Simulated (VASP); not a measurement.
# PbS (Cmcm) in VASP: a series of runs, part 2 of 2

VASP 6.6.1.

## 3. Single point, LDA

INCAR reads:

```
PREC = Accurate ; ENCUT = 520
EDIFF = 1E-6 ; ISMEAR = 1
SIGMA = 0.1 ; LREAL = False
LASPH = True ; NELM = 100
ALGO = Normal ; ISIF = 2
LWAVE = False ; LCHARG = False
NBANDS = 28
```

KPOINTS reads:

```
regular mesh
0
Gamma
  6 6 4
```

POSCAR reads:

```
PbS
1.0
    2.0799500000     -5.9913000000      0.0000000000
    2.0799500000      5.9913000000      0.0000000000
    0.0000000000      0.0000000000      4.2793200000
Pb S
2 2
Direct
    0.8694400000      0.1305600000      0.7500000000
    0.1305600000      0.8694400000      0.2500000000
    0.6452000000      0.3548000000      0.7500000000
    0.3548000000      0.6452000000      0.2500000000
```

Potentials or basis: VASP PAW LDA potentials, release 64 (Pb_d, S).

The run is started by

```sh
> cat potpaw_LDA.64/Pb_d/POTCAR potpaw_LDA.64/S/POTCAR > POTCAR
> mpirun -np 1 vasp_std > vasp.out
```

OUTCAR:

```text
PREC = Accurate
   ENCUT = 520
   EDIFF = 1E-6
   ISMEAR = 1
   LREAL = False
   LASPH = True
   NELM = 100
   ISIF = 2

 ion  position               nearest neighbor table
   1  0.869  0.131  0.750-   3 2.69   4 2.99   4 2.99   4 2.99   4 2.99   2 3.79   2 3.79   2 4.13
                             2 4.13   2 4.13   2 4.13
   2  0.131  0.869  0.250-   4 2.69   3 2.99   3 2.99   3 2.99   3 2.99   1 3.79   1 3.79   1 4.13
                             1 4.13   1 4.13   1 4.13
   3  0.645  0.355  0.750-   1 2.69   2 2.99   2 2.99   2 2.99   2 2.99
   4  0.355  0.645  0.250-   2 2.69   1 2.99   1 2.99   1 2.99   1 2.99

  LATTYP: Found a base centered orthorhombic cell.
 ALAT       =     4.1599000000
 B/A-ratio  =     2.8805019351
 C/A-ratio  =     1.0287074209

  Lattice vectors:

 A1 = (   2.0799500000,  -5.9913000000,   0.0000000000)
 A2 = (   2.0799500000,   5.9913000000,   0.0000000000)
 A3 = (   0.0000000000,   0.0000000000,   4.2793200000)

Analysis of symmetry for initial positions (statically):
=====================================================================
 Subroutine PRICEL returns:
 Original cell was already a primitive cell.

 Routine SETGRP: Setting up the symmetry group for a
 base centered orthorhombic supercell.

 Subroutine GETGRP returns: Found  8 space group operations
 (whereof  4 operations were pure point group operations)
 out of a pool of  8 trial point group operations.

The static configuration has the point symmetry C_2h.
 The point group associated with its full space group is D_2h.

Analysis of symmetry for dynamics (positions and initial velocities):
=====================================================================
 Subroutine PRICEL returns:
 Original cell was already a primitive cell.

 Routine SETGRP: Setting up the symmetry group for a
 base centered orthorhombic supercell.

 Subroutine GETGRP returns: Found  8 space group operations
 (whereof  4 operations were pure point group operations)
 out of a pool of  8 trial point group operations.

[... 124 lines left out ...]
     AMIX     =   0.40;   BMIX     =  1.00
     AMIX_MAG =   1.60;   BMIX_MAG =  1.00
  volume/ion in A,a.u.               =      26.66       179.93
  Fermi-wavevector in a.u.,A,eV,Ry     =   1.180598  2.231006 18.963948  1.393811
  Thomas-Fermi vector in A             =   2.316887
   LORBIT       =      0    0 simple, 1 ext, 2 COOP (PROOUT), +10 PAW based schemes
   GGA     = CA    functional components
   LHFCALC =     F    Hartree Fock is set to
   AEXX    =    0.0000 exact exchange contribution
   IVDW    =     0    specifies the selected vdW correction
   LEPSILON=     F    determine dielectric tensor
   LRPA    =     F    only Hartree local field effects (RPA)
 non-spin polarized calculation
 Methfessel and Paxton  Order N= 1 SIGMA  =   0.10
  energy-cutoff  :      520.00
  volume of cell :      106.65
 maximum number of plane-waves:      2904
   NGX = 23   NGY = 23   NGZ = 15

 number of electron      40.0000007 magnetization

 Free energy of the ion-electron system (eV)
  ---------------------------------------------------
  ext. energy  EPLUGINS =         0.00000000
  ---------------------------------------------------
  free energy    TOTEN  =       -19.78443744 eV

  energy without entropy =      -19.78494116  energy(sigma->0) =      -19.78460534

 E-fermi :   4.6400     XC(G=0):  -9.9284

 val. band max:        4.5885362528   @ k =   0.0000   0.0000   0.5000
 cond. band min:       5.7392128299   @ k =   0.5000   0.5000   0.0000
 fundamental gap:      1.1506765771
 Fermi energy:         4.6399667654

 k-point     1 :       0.0000    0.0000    0.0000
  band No.  band energies     occupation
      1     -11.6499      2.00000
      2     -11.5468      2.00000
      3     -11.5364      2.00000
      4     -11.5355      2.00000
      5     -11.5022      2.00000
      6     -11.4988      2.00000
[... 733 lines left out ...]
     27      11.7723      0.00000
     28      12.6907      0.00000

 [... further k-points ...]

------------------------ aborting loop because EDIFF is reached ----------------------------------------

  FORCE on cell =-STRESS in cart. coord.  units (eV):
  Direction    XX          YY          ZZ          XY          YZ          ZX
  --------------------------------------------------------------------------------------
  -------------------------------------------------------------------------------------
  Total       -2.4257486     -2.0440959     -2.5842099      0.0000000      0.0000000      0.0000000
  in kB      -36.4399404    -30.7066986    -38.8203676      0.0000000      0.0000000      0.0000000
  external PRESSURE =     -35.3223355 kB  Pullay stress =       0.0000000 kB

 VOLUME and BASIS-vectors are now :
 -----------------------------------------------------------------------------
  energy-cutoff  :      520.00
  volume of cell :      106.65
      direct lattice vectors                 reciprocal lattice vectors
     2.079950000 -5.991300000  0.000000000     0.240390394 -0.083454342  0.000000000
     2.079950000  5.991300000  0.000000000     0.240390394  0.083454342  0.000000000
     0.000000000  0.000000000  4.279320000     0.000000000  0.000000000  0.233681987

 POSITION                                       TOTAL-FORCE (eV/Angst)
 -----------------------------------------------------------------------------------
      2.07995     -4.42685      3.20949         0.000000      0.108938      0.000000
      2.07995      4.42685      1.06983         0.000000     -0.108938     -0.000000
      2.07995     -1.73987      3.20949         0.000000     -0.050882      0.000000
      2.07995      1.73987      1.06983         0.000000      0.050882      0.000000
 -----------------------------------------------------------------------------------
    total drift:                                0.000000     -0.000000      0.000000

  FREE ENERGIE OF THE ION-ELECTRON SYSTEM (eV)
  ---------------------------------------------------
  free  energy   TOTEN  =       -19.7844374361 eV

  energy  without entropy=      -19.7849411614  energy(sigma->0) =      -19.78460534
```

OSZICAR:

```text
N       E                     dE             d eps       ncg     rms          rms(c)
DAV:   1     0.419449128613E+03    0.41945E+03   -0.18900E+04  2184   0.154E+03
DAV:   2     0.270723174088E+02   -0.39238E+03   -0.38071E+03  2208   0.402E+02
DAV:   3    -0.185465590057E+02   -0.45619E+02   -0.44508E+02  2868   0.154E+02
DAV:   4    -0.206589499030E+02   -0.21124E+01   -0.21039E+01  2620   0.343E+01
DAV:   5    -0.207425984934E+02   -0.83649E-01   -0.83632E-01  2912   0.723E+00    0.633E+00
DAV:   6    -0.197995394641E+02    0.94306E+00   -0.24274E+00  3036   0.103E+01    0.411E+00
DAV:   7    -0.197949253021E+02    0.46142E-02   -0.38097E-01  2460   0.258E+00    0.254E+00
DAV:   8    -0.197891698280E+02    0.57555E-02   -0.69918E-02  3152   0.186E+00    0.782E-01
DAV:   9    -0.197843035381E+02    0.48663E-02   -0.20504E-02  3044   0.998E-01    0.112E-01
DAV:  10    -0.197844373228E+02   -0.13378E-03   -0.13696E-03  2520   0.199E-01    0.409E-02
DAV:  11    -0.197844406604E+02   -0.33376E-05   -0.80519E-05  2900   0.573E-02    0.183E-02
DAV:  12    -0.197844378649E+02    0.27955E-05   -0.19287E-05  2444   0.206E-02    0.147E-02
DAV:  13    -0.197844374361E+02    0.42884E-06   -0.21775E-06  1808   0.106E-02
   1 F= -.19784437E+02 E0= -.19784605E+02  d E =0.503725E-03
```

stdout:

```text
POSCAR found type information on POSCAR PbS
 POSCAR found :  2 types and       4 ions
 scaLAPACK will be used
 LDA part: xc-table for (Slater(with rela. corr.)+CA(PZ))
 , standard interpolation
 POSCAR, INCAR and KPOINTS ok, starting setup
 FFT: planning ... GRIDC
 FFT: planning ... GRID_SOFT
 FFT: planning ... GRID
 WAVECAR not read
 entering main loop
```

Run time: 59 s. Hardware: 1 thread of Intel Xeon Platinum 8488C (Sapphire Rapids), shared host; peak memory 0.26 GiB.

What came out:

| Quantity | Value |
| --- | --- |
| Free energy | -19.7844 eV |
| Pressure | -3.5 GPa |
| Largest force | 0.109 eV/Å |
| Band gap on the k mesh | 1.15 eV (least direct gap 1.50 eV) |

Forces in eV/Å, atoms in the order of the input:
```
Pb   0.000  0.109  0.000
Pb   0.000 -0.109  0.000
S    0.000 -0.051  0.000
S    0.000  0.051  0.000
```

Caveat: the cell stands under tension; spin-orbit coupling is left out, which moves the levels of the heavy elements. A k mesh can miss the band edges.

## 4. Single point, r2SCAN

POSCAR is that of step 3.

INCAR.step1 reads:

```
  PREC = Accurate
  ENCUT = 520
  ISMEAR = 1
  SIGMA = 0.1
  LREAL = F
  LASPH = T
  NELM = 80
  NBANDS = 28
  GGA = PE
  ALGO = Normal
  EDIFF = 1E-4
  LWAVE = T
  LCHARG = F
```

INCAR.step2 reads:

```
  PREC = Accurate
  ENCUT = 520
  EDIFF = 1E-6
  ISMEAR = 1
  SIGMA = 0.1
  LREAL = F
  LASPH = T
  NELM = 80
  ALGO = Normal
  ISIF = 2
  LWAVE = F
  LCHARG = F
  METAGGA = R2SCAN
  LMIXTAU = T
  NBANDS = 28
  ISTART = 1
```

KPOINTS is that of step 3.

Potentials or basis: VASP PAW PBE potentials, release 64 (Pb_d, S).

The run is started by

```sh
> cat potpaw_PBE.64/Pb_d/POTCAR potpaw_PBE.64/S/POTCAR > POTCAR
> cp INCAR.step1 INCAR
> mpirun -np 1 vasp_std > vasp.out
> cp INCAR.step2 INCAR
> mpirun -np 1 vasp_std > vasp.out
```

Wall time 4.4 min (1 thread of Intel Xeon Platinum 8488C (Sapphire Rapids), shared host); peak memory 0.34 GiB.

The run converged. Its results:

```yaml
Free_energy: -131.1387 eV
Pressure: -0.1 GPa
Largest_force: 0.029 eV/Å
Band_gap_on_the_k_mesh: 1.55 eV (least direct gap 1.93 eV)
```

Forces in eV/Å, atoms in the order of the input:
```
Pb   0.000  0.012  0.000
Pb   0.000 -0.012  0.000
S    0.000 -0.029  0.000
S    0.000  0.029  0.000
```

Stress tensor (GPa, compression positive):
```
-0.03  0.00  0.00
 0.00 -0.13  0.00
 0.00  0.00 -0.07
```

Levels at points of the mesh, in eV from the valence-band top:
```
           k point  band 18  band 19  band 20  band 21  band 22  band 23
(0.00, 0.00, 0.00)    -1.62    -1.45    -0.42     5.18     5.22     5.37
(0.50, 0.00, 0.00)    -1.14    -0.25    -0.24     2.23     2.28     2.63
(0.50, 0.50, 0.00)    -1.83    -1.29    -0.39     1.55     4.95     5.34
(0.00, 0.00, 0.50)    -1.09     0.00     0.00     2.27     2.27     3.20
(0.50, 0.00, 0.50)    -3.08    -1.41    -1.41     3.88     3.88     5.79
(0.50, 0.50, 0.50)    -1.18    -0.31    -0.31     2.14     2.14     3.62
```

Caveat: the PAW data sets were made with another functional, which shifts forces and pressure a little; spin-orbit coupling is left out, which moves the levels of the heavy elements. A k mesh can miss the band edges.

## 5. The runs side by side

```tsv
level	potentials or basis	gap on the mesh (eV)	pressure (GPa)	largest force (eV/Å)
BLYP	VASP PAW PBE potentials, release 64 (Pb_d, S)	1.31	4.7	0.23
LDA	VASP PAW LDA potentials, release 64 (Pb_d, S)	1.15	-3.5	0.11
r2SCAN	VASP PAW PBE potentials, release 64 (Pb_d, S)	1.55	-0.1	0.03
```

Alike in all rows: task single point; no spin polarisation; cell as given; k mesh 6 × 6 × 4; cutoff (eV) 520; smearing methfessel-paxton 0.1 eV.

Caveats: spin-orbit coupling is left out, which moves the levels of the heavy elements; the PAW data sets were made with another functional, which shifts forces and pressure a little (at least some runs); the cell stands under pressure (at least some runs); the cell stands under tension (at least some runs).

Absolute energies hang on the potentials; compare differences alone.
